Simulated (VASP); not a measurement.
**InSe: single point with PBE+D4**

InSe:

```
CELL_PARAMETERS angstrom
4.04046 0.00000 0.00000
-2.02023 3.49914 0.00000
0.00000 0.00000 16.73172
ATOMIC_POSITIONS crystal
In 0.33333 0.66667 0.16641
In 0.66667 0.33333 0.66641
In 0.33333 0.66667 0.33359
In 0.66667 0.33333 0.83359
Se 0.33333 0.66667 0.58991
Se 0.66667 0.33333 0.08991
Se 0.33333 0.66667 0.91009
Se 0.66667 0.33333 0.41009
```

```yaml
Program: VASP 6.6.1
Task: single point
Functional: PBE
Dispersion: D4
Potentials_or_basis: VASP PAW PBE potentials, release 64 (In_d, Se)
Cutoff: 500 eV
k_mesh: 6 × 6 × 2
Occupations: gaussian, width 0.1 eV
Spin: no spin polarisation
Dipole_correction: no
Further_INCAR_settings: ALGO = Normal; EDIFF = 1e-06; NBANDS = 48
```

```yaml
Pressure: -0.1 GPa
Largest_force: 0.042 eV/Å
Band_gap_on_the_k_mesh: 0.31 eV
Dispersion_energy_per_atom: -0.321 eV
```

Forces on the atoms (eV/Å):
```
In   0.000  0.000  0.042
In   0.000  0.000  0.042
In   0.000  0.000 -0.042
In   0.000  0.000 -0.042
Se   0.000  0.000 -0.027
Se   0.000  0.000 -0.027
Se   0.000  0.000  0.027
Se   0.000  0.000  0.027
```

Levels at points of the mesh, in eV from the valence-band top:
| k point | band 36 | band 37 | band 38 | band 39 | band 40 | band 41 |
| --- | --- | --- | --- | --- | --- | --- |
| (0.00, 0.00, 0.00) | -1.13 | -1.13 | 0.00 | 0.31 | 1.68 | 2.06 |
| (0.50, 0.00, 0.00) | -2.08 | -2.01 | -1.35 | 1.09 | 1.19 | 1.91 |
| (0.00, 0.00, 0.50) | -1.16 | -0.93 | -0.93 | 1.18 | 1.18 | 2.08 |
| (0.50, 0.00, 0.50) | -2.08 | -1.71 | -1.71 | 1.44 | 1.44 | 1.56 |

Run time: 120 s on 1 thread of Oxide Virtual Turin-like Processor (shared host), peak memory 0.35 GiB.

Caveat: spin-orbit coupling is left out, which moves the levels of the heavy elements.
